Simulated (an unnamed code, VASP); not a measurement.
**FeNi3 in VASP and in the unnamed code**

INCAR

```
ALGO = Fast
EDIFF = 1E-6
ENCUT = 520
GGA = PE
ISIF = 2
ISMEAR = 0
ISPIN = 2
LASPH = True
LCHARG = False
LMAXMIX = 4
LORBIT = 11
LREAL = False
LWAVE = False
MAGMOM = 3.2 0.75 0.75 0.75
NBANDS = 31
NELM = 150
PREC = Accurate
SIGMA = 0.1
```

File KPOINTS:

```
k-points
0
Gamma
  12 12 12
```

File POSCAR:

```
FeNi3
1.0
    3.5078923810      0.0000000000      0.0000000000
    0.0000000000      3.5078923810      0.0000000000
    0.0000000000      0.0000000000      3.5078923810
Fe Ni
1 3
Direct
    0.0000000000      0.0000000000      0.0000000000
    0.0000000000      0.5000000000      0.5000000000
    0.5000000000      0.0000000000      0.5000000000
    0.5000000000      0.5000000000      0.0000000000
```

Input for the unnamed code:

```yaml
crystal:
  lattice:
    - [3.507892381, 0.0, 0.0]
    - [0.0, 3.507892381, 0.0]
    - [0.0, 0.0, 3.507892381]
  atoms:
    - { symbol: Fe, position: [0.0, 0.0, 0.0], spin: 3.2 }
    - { symbol: Ni, position: [0.0, 0.5, 0.5], spin: 0.75 }
    - { symbol: Ni, position: [0.5, 0.0, 0.5], spin: 0.75 }
    - { symbol: Ni, position: [0.5, 0.5, 0.0], spin: 0.75 }
basis:
  ecutwfc: 420
kpoints:
  mp_grid: { grid: [12, 12, 12] }
hamiltonian:
  xc: pbe
scf:
  occupations: { method: gaussian, width: 0.1 }
output:
  forces: true
  stress: true
  eigenvalues: true
  populations: true
  write_density: true
  write_potential: true
  elf: true
  volumetric_format: npy
magnetization:
  spin_polarized: true
```

Alike in both runs: task single point; functional PBE; k mesh 12 × 12 × 12; occupations gaussian, width 0.1 eV; collinear spin.

|  | VASP | unnamed code |
| --- | --- | --- |
| version | VASP 6.6.1 | unnamed code |
| potentials or method | VASP PAW PBE potentials, release 64 (Fe, Ni) | scalar-relativistic, plane waves, PAW |
| plane-wave cutoff (eV) | 520 | 420 |
| valence electrons in the cell | 38 | 70 |

The unnamed code gave:

* gap on the k mesh at the Fermi level (eV): none
* pressure (GPa): 6.5
* net moment per atom (μB): 1.20
* size of the moment on the site where the two differ most (μB): 0.68

Problem. What did VASP give for the same quantities?

Solution. gap on the k mesh at the Fermi level (eV): none; pressure (GPa): 6.3; net moment per atom (μB): 1.19; size of the moment on the site where the two differ most (μB): 0.63.

Site moments also hang on the region over which each program counts them. A gap of «none» marks a metal or a gap that the smearing closes. VASP's potentials hold 38 valence electrons a cell and the unnamed code's 70, so a difference there can come from the potentials and not from the codes.

How long it took:

|  | VASP | unnamed code |
| --- | --- | --- |
| wall time | not given | 19 s |
| run on | 1 core | 1 thread |
| processor | Intel Xeon 8259CL | Intel Xeon Platinum 8559C (Emerald Rapids) |
| launch command | `mpirun -np 1 vasp_std > vasp.out` | `dft run input.yaml --threads 1 --pin off --max-ram 2560MiB --backend cpu --events-out ev --progress --plain --runs-dir out` |

Each time is that of a single run on a host shared with other jobs, which can slow it. A run may also have computed things that aren't shown. The unnamed code was a development build. These times show the scale of the cost.
